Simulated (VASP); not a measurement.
# Pt2C (Fd-3m) in VASP: notebook

The runs below take Pt2C through single point, relaxation of cell and atoms, with PBE.

All numbers are computed with VASP 6.6.1; they aren't measurements. Logs are shortened: lines on timing, memory, paths and dates and some standing lists are left out, and cuts for length are marked.

### Step 1. The cell of the first run

The structure is cubic, space group Fd-3m (No. 227). Conventional cell: a = 8.872 Å, b = 8.872 Å, c = 8.872 Å, α = 90.00°, β = 90.00°, γ = 90.00°. Pt (site symmetry -3m) has 2 C at 1.92 Å within 2.5 Å. C (site symmetry -43m) has 4 Pt at 1.92 Å within 2.5 Å.

### Step 2. Single point, PBE

Input file INCAR:

```
ALGO = Normal
EDIFF = 1E-6
ENCUT = 600
GGA = PE
GGA_COMPAT = F
ISIF = 2
ISMEAR = 0
LASPH = T
LCHARG = F
LREAL = F
LWAVE = F
NBANDS = 33
NELM = 120
PREC = Accurate
SIGMA = 0.1
```

Input file KPOINTS:

```
k-points
0
Gamma
  8 8 8
```

Input file POSCAR:

```
Pt2C
1.0
    0.0000000000      4.4358593890      4.4358593890
    4.4358593890      0.0000000000      4.4358593890
    4.4358593890      4.4358593890      0.0000000000
Pt C
4 2
Direct
    0.6250000000      0.6250000000      0.6250000000
    0.6250000000      0.6250000000      0.1250000000
    0.6250000000      0.1250000000      0.6250000000
    0.1250000000      0.6250000000      0.6250000000
    0.7500000000      0.7500000000      0.7500000000
    0.5000000000      0.5000000000      0.5000000000
```

Potentials or basis: VASP PAW PBE potentials, release 64 (Pt, C).

Launch:

```sh
$ cat potpaw_PBE.64/Pt/POTCAR potpaw_PBE.64/C/POTCAR > POTCAR
$ mpirun -np 1 vasp_std > vasp.out
```

OUTCAR:

```text
EDIFF = 1E-6
   ENCUT = 600
   GGA = PE
   ISIF = 2
   ISMEAR = 0
   LASPH = T
   LREAL = F
   NELM = 120
   PREC = Accurate

 ion  position               nearest neighbor table
   1  0.625  0.625  0.625-   5 1.92   6 1.92   4 3.14   2 3.14   3 3.14   2 3.14   3 3.14   4 3.14

   2  0.625  0.625  0.125-   5 1.92   6 1.92   1 3.14   1 3.14   3 3.14   4 3.14   3 3.14   4 3.14

   3  0.625  0.125  0.625-   5 1.92   6 1.92   1 3.14   2 3.14   1 3.14   2 3.14   4 3.14   4 3.14

   4  0.125  0.625  0.625-   5 1.92   6 1.92   1 3.14   2 3.14   3 3.14   1 3.14   2 3.14   3 3.14

   5  0.750  0.750  0.750-   3 1.92   4 1.92   2 1.92   1 1.92
   6  0.500  0.500  0.500-   3 1.92   4 1.92   2 1.92   1 1.92

  LATTYP: Found a face centered cubic cell.
 ALAT       =     8.8717187780

  Lattice vectors:

 A1 = (   0.0000000000,   4.4358593890,   4.4358593890)
 A2 = (   4.4358593890,   0.0000000000,   4.4358593890)
 A3 = (   4.4358593890,   4.4358593890,   0.0000000000)

Analysis of symmetry for initial positions (statically):
=====================================================================
 Subroutine PRICEL returns:
 Original cell was already a primitive cell.

 Routine SETGRP: Setting up the symmetry group for a
 face centered cubic supercell.

 Subroutine GETGRP returns: Found 48 space group operations
 (whereof 24 operations were pure point group operations)
 out of a pool of 48 trial point group operations.

The static configuration has the point symmetry T_d .
 The point group associated with its full space group is O_h .

Analysis of symmetry for dynamics (positions and initial velocities):
=====================================================================
 Subroutine PRICEL returns:
 Original cell was already a primitive cell.

 Routine SETGRP: Setting up the symmetry group for a
 face centered cubic supercell.

 Subroutine GETGRP returns: Found 48 space group operations
 (whereof 24 operations were pure point group operations)
 out of a pool of 48 trial point group operations.

The dynamic configuration has the point symmetry T_d .
 The point group associated with its full space group is O_h .

 Subroutine INISYM returns: Found 48 space group operations
 (whereof 24 operations are pure point group operations),
 and found     1 'primitive' translations

----------------------------------------------------------------------------------------

                                     Primitive cell

  volume of cell :     174.5675

  direct lattice vectors                    reciprocal lattice vectors
     0.000000000  4.435859389  4.435859389    -0.112717730  0.112717730  0.112717730
     4.435859389  0.000000000  4.435859389     0.112717730 -0.112717730  0.112717730
     4.435859389  4.435859389  0.000000000     0.112717730  0.112717730 -0.112717730

  length of vectors
     6.273252509  6.273252509  6.273252509     0.195232835  0.195232835  0.195232835

  position of ions in fractional coordinates (direct lattice)
     0.625000000  0.625000000  0.625000000
     0.625000000  0.625000000  0.125000000
     0.625000000  0.125000000  0.625000000
     0.125000000  0.625000000  0.625000000
     0.750000000  0.750000000  0.750000000
     0.500000000  0.500000000  0.500000000

  ion indices of the primitive-cell ions
   primitive index   ion index
                 1           1
                 2           2
                 3           3
                 4           4
                 5           5
                 6           6

----------------------------------------------------------------------------------------

 KPOINTS: k-points

Automatic generation of k-mesh.
 Grid dimensions read from file:
 generate k-points for:    8    8    8

 Generating k-lattice:

  Cartesian coordinates                     Fractional coordinates (reciprocal lattice)
    -0.014089716  0.014089716  0.014089716     0.125000000  0.000000000  0.000000000
     0.014089716 -0.014089716  0.014089716     0.000000000  0.125000000  0.000000000
     0.014089716  0.014089716 -0.014089716     0.000000000  0.000000000  0.125000000

  Length of vectors
     0.024404104  0.024404104  0.024404104

  Shift w.r.t. Gamma in fractional coordinates (k-lattice)
     0.000000000  0.000000000  0.000000000

 Subroutine IBZKPT returns following result:
 ===========================================

 Found     29 irreducible k-points:

 Following reciprocal coordinates:
            Coordinates               Weight
  0.000000  0.000000  0.000000      1.000000
  0.125000  0.000000  0.000000      8.000000
  0.250000  0.000000  0.000000      8.000000
  0.375000  0.000000  0.000000      8.000000
  0.500000  0.000000  0.000000      4.000000
  0.125000  0.125000  0.000000      6.000000
[... 16 lines left out ...]
  0.500000  0.250000  0.125000     48.000000
 -0.375000  0.250000  0.125000     24.000000
 [... further k-points ...]
   k-points           NKPTS =     29   k-points in BZ     NKDIM =     29   number of bands    NBANDS=     33
   number of dos      NEDOS =    301   number of ions     NIONS =      6
   total plane-waves  NPLWV = 125000
   dimension x,y,z NGX =    50 NGY =   50 NGZ =   50
   dimension x,y,z NGXF=   100 NGYF=  100 NGZF=  100
   ions per type =               4   2
   NGX,Y,Z   is equivalent  to a cutoff of  13.25, 13.25, 13.25 a.u.
   NGXF,Y,Z  is equivalent  to a cutoff of  26.50, 26.50, 26.50 a.u.
 SYSTEM =  unknown system
   PREC   = accura    normal or accurate (medium, high low for compatibility)
   ISTART =      0    job   : 0-new  1-cont  2-samecut
   ICHARG =      2    charge: 1-file 2-atom 10-const
   ISPIN  =      1    spin polarized calculation?
   LNONCOLLINEAR =      F non collinear calculations
   LSORBIT =      F    spin-orbit coupling
   LASPH  =      T    aspherical Exc in radial PAW
   ENCUT  =  600.0 eV  44.10 Ry    6.64 a.u.  12.53 12.53 12.53*2*pi/ulx,y,z
   NELM   =    120;   NELMIN=  2; NELMDL= -5     # of ELM steps
   EDIFF  = 0.1E-05   stopping-criterion for ELM
   LREAL  =      F    real-space projection
   EDIFFG = 0.1E-04   stopping-criterion for IOM
   NSW    =      0    number of steps for IOM
   IBRION =     -1    ionic relax: 0-MD 1-quasi-New 2-CG
   NFREE  =      0    steps in history (QN), initial steepest desc. (CG)
   ISIF   =      2    stress and relaxation
   ISYM   =      2    0-nonsym 1-usesym 2-fastsym
   POTIM  = 0.5000    time-step for ionic-motion
   TEBEG  =    0.0;   TEEND  =   0.0 temperature during run
   PSTRESS=    0.0 pullay stress
   NELECT =      48.0000    total number of electrons
   NUPDOWN=      -1.0000    fix difference up-down
   EMIN   =  10.00;   EMAX   =-10.00  energy-range for DOS
   EFERMI =   0.00;   METHOD = LEGACY
   ISMEAR =     0;   SIGMA  =   0.10  broadening in eV -4-tet -1-fermi 0-gaus
   EFERMI_NEDOS =   21; number of points for ismear=-14 and -15
   IALGO  =     38    algorithm
   IMIX   =      4    mixing-type and parameters
     AMIX     =   0.40;   BMIX     =  1.00
     AMIX_MAG =   1.60;   BMIX_MAG =  1.00
  volume/ion in A,a.u.               =      29.09       196.34
  Fermi-wavevector in a.u.,A,eV,Ry     =   1.064553  2.011714 15.419130  1.133274
  Thomas-Fermi vector in A             =   2.200076
   LORBIT       =      0    0 simple, 1 ext, 2 COOP (PROOUT), +10 PAW based schemes
   GGA     = PE    functional components
   LHFCALC =     F    Hartree Fock is set to
   AEXX    =    0.0000 exact exchange contribution
   IVDW    =     0    specifies the selected vdW correction
   LEPSILON=     F    determine dielectric tensor
   LRPA    =     F    only Hartree local field effects (RPA)
 non-spin polarized calculation
 Gauss-broadening in eV      SIGMA  =   0.10
  energy-cutoff  :      600.00
  volume of cell :      174.57
 maximum number of plane-waves:      5855
   NGX = 25   NGY = 25   NGZ = 25

 number of electron      48.0000003 magnetization

 Free energy of the ion-electron system (eV)
  ---------------------------------------------------
  ext. energy  EPLUGINS =         0.00000000
  ---------------------------------------------------
  free energy    TOTEN  =       -35.31021248 eV

  energy without entropy =      -35.29561786  energy(sigma->0) =      -35.30291517

 E-fermi :   1.0632     XC(G=0):  -7.7831

 val. band max:        1.0493423364   @ k =   0.3750   0.1250   0.0000
 cond. band min:       1.1006814747   @ k =   0.3750   0.2500   0.0000
 fundamental gap:      0.0513391384
 Fermi energy:         1.0631531578

 k-point     1 :       0.0000    0.0000    0.0000
  band No.  band energies     occupation
      1     -12.9866      2.00000
      2      -9.1870      2.00000
      3      -6.7278      2.00000
      4      -6.7278      2.00000
      5      -6.7278      2.00000
      6      -2.5796      2.00000
[... 25 lines left out ...]
     32       6.6293      0.00000
     33       6.6293      0.00000

 k-point     2 :       0.1250    0.0000    0.0000
  band No.  band energies     occupation
      1     -12.9201      2.00000
      2      -9.4318      2.00000
      3      -6.6854      2.00000
      4      -6.6854      2.00000
      5      -6.4710      2.00000
      6      -2.6461      2.00000
[... 25 lines left out ...]
     32       6.7407      0.00000
     33       6.7407      0.00000
[... 754 lines left out ...]
     32       7.6196      0.00000
     33       8.4963      0.00000

 k-point    24 :      -0.3750    0.2500    0.1250
  band No.  band energies     occupation
      1     -12.1608      2.00000
      2     -10.9843      2.00000
      3      -6.2590      2.00000
      4      -6.1634      2.00000
      5      -4.6736      2.00000
      6      -4.2769      2.00000
[... 25 lines left out ...]
     32       8.1652      0.00000
     33       8.5269      0.00000

 [... further k-points ...]

------------------------ aborting loop because EDIFF is reached ----------------------------------------

  FORCE on cell =-STRESS in cart. coord.  units (eV):
  Direction    XX          YY          ZZ          XY          YZ          ZX
  --------------------------------------------------------------------------------------
  -------------------------------------------------------------------------------------
  Total        0.2026643      0.2026643      0.2026643      0.0000000      0.0000000      0.0000000
  in kB        1.8600499      1.8600499      1.8600499      0.0000000      0.0000000      0.0000000
  external PRESSURE =       1.8600499 kB  Pullay stress =       0.0000000 kB

 VOLUME and BASIS-vectors are now :
 -----------------------------------------------------------------------------
  energy-cutoff  :      600.00
  volume of cell :      174.57
      direct lattice vectors                 reciprocal lattice vectors
     0.000000000  4.435859389  4.435859389    -0.112717730  0.112717730  0.112717730
     4.435859389  0.000000000  4.435859389     0.112717730 -0.112717730  0.112717730
     4.435859389  4.435859389  0.000000000     0.112717730  0.112717730 -0.112717730

 POSITION                                       TOTAL-FORCE (eV/Angst)
 -----------------------------------------------------------------------------------
      5.54482      5.54482      5.54482         0.000000      0.000000      0.000000
      3.32689      3.32689      5.54482         0.000000      0.000000      0.000000
      3.32689      5.54482      3.32689         0.000000      0.000000      0.000000
      5.54482      3.32689      3.32689         0.000000      0.000000      0.000000
      6.65379      6.65379      6.65379         0.000000      0.000000      0.000000
      4.43586      4.43586      4.43586        -0.000000     -0.000000     -0.000000
 -----------------------------------------------------------------------------------
    total drift:                               -0.000000     -0.000000      0.000000

  FREE ENERGIE OF THE ION-ELECTRON SYSTEM (eV)
  ---------------------------------------------------
  free  energy   TOTEN  =       -35.3102124760 eV

  energy  without entropy=      -35.2956178552  energy(sigma->0) =      -35.30291517
```

Wall time 6.5 min (1 thread of Intel Xeon 8259CL, shared host); peak memory 0.45 GiB.

What came out:

```
Free energy            : -35.3102 eV
Pressure               : 0.2 GPa
Band gap on the k mesh : zero (bands 24 and 25 overlap by 1.19 eV)
```

Caveat: spin-orbit coupling is left out, which moves the levels of the heavy elements.

### Step 3. Relaxation of cell and atoms, PBE

This run uses another cell than the first one, of 29.18 Å³/atom.

Input file INCAR:

```
SYSTEM = Pt2C
ALGO     = Normal         ! electronic algorithm
EDIFF    = 1E-7           ! SCF threshold, eV
EDIFFG   = -0.01          ! ionic threshold
ENCUT    = 600            ! plane-wave cutoff, eV
GGA      = PE             ! functional
GGA_COMPAT= .FALSE.      
IBRION   = 2              ! ionic algorithm
ISIF     = 3              ! what is computed and relaxed
ISMEAR   = 0              ! smearing method
LASPH    = .TRUE.         ! aspherical terms in the spheres
LCHARG   = .FALSE.        ! write CHGCAR
LREAL    = .FALSE.        ! projectors in reciprocal space
LWAVE    = .FALSE.        ! write WAVECAR
NELM     = 120            ! most SCF steps
NELMIN   = 4            
NSW      = 100            ! ionic steps
PREC     = Accurate       ! precision mode
SIGMA    = 0.1            ! smearing width, eV
```

Input file KPOINTS:

```
k-points
0
G
  8 8 8
  0 0 0
```

Edit POSCAR of step 2 so:

```diff
@@ -2,5 +2,5 @@
 1.0
-    0.0000000000      4.4358593890      4.4358593890
-    4.4358593890      0.0000000000      4.4358593890
-    4.4358593890      4.4358593890      0.0000000000
+    0.0000000000      4.4403982249      4.4403982249
+    4.4403982249      0.0000000000      4.4403982249
+    4.4403982249      4.4403982249      0.0000000000
 Pt C
```

Potentials or basis: VASP PAW PBE potentials, release 64 (Pt, C).

Launch:

```sh
$ cat potpaw_PBE.64/Pt/POTCAR potpaw_PBE.64/C/POTCAR > POTCAR
$ mpirun -np 1 vasp_std > vasp.out
```

Run time: 12 min. Hardware: 1 thread of Intel Xeon 8259CL, shared host; peak memory 0.45 GiB.

The run converged. Its results:

```
Free energy                           : -35.3106 eV
Relaxed volume                        : 29.16 Å³/atom
Relaxed cell                          : a = 6.278 Å, b = 6.278 Å, c = 6.278 Å, α = 60.00°, β = 60.00°, γ = 60.00°
Space group after relaxing (to 0.1 Å) : Fd-3m (No. 227)
Energy gained by relaxing             : 0.0 meV/atom
Ionic steps                           : 3
Pressure after relaxing               : 0.0 GPa
Band gap on the k mesh                : zero (bands 24 and 25 overlap by 1.19 eV)
```

Final structure:
```
Pt C
1.0
     0.00000    4.43909    4.43909
     4.43909    0.00000    4.43909
     4.43909    4.43909    0.00000
Pt C
4 2
Direct
  0.62500 0.62500 0.62500
  0.62500 0.62500 0.12500
  0.62500 0.12500 0.62500
  0.12500 0.62500 0.62500
  0.75000 0.75000 0.75000
  0.50000 0.50000 0.50000
```

Levels at points of the mesh, in eV from the Fermi level:
```tsv
k point	band 22	band 23	band 24	band 25	band 26	band 27
(0.00, 0.00, 0.00)	-1.31	-0.81	-0.81	-0.81	1.49	1.49
(0.50, 0.00, 0.00)	-1.34	-0.82	0.38	0.38	0.84	0.84
(0.50, 0.50, 0.00)	-1.35	-0.61	-0.61	0.18	0.18	2.11
```

Caveat: spin-orbit coupling is left out, which moves the levels of the heavy elements.

The gap in the log of VASP goes by the Fermi energy; the results here count the filled bands.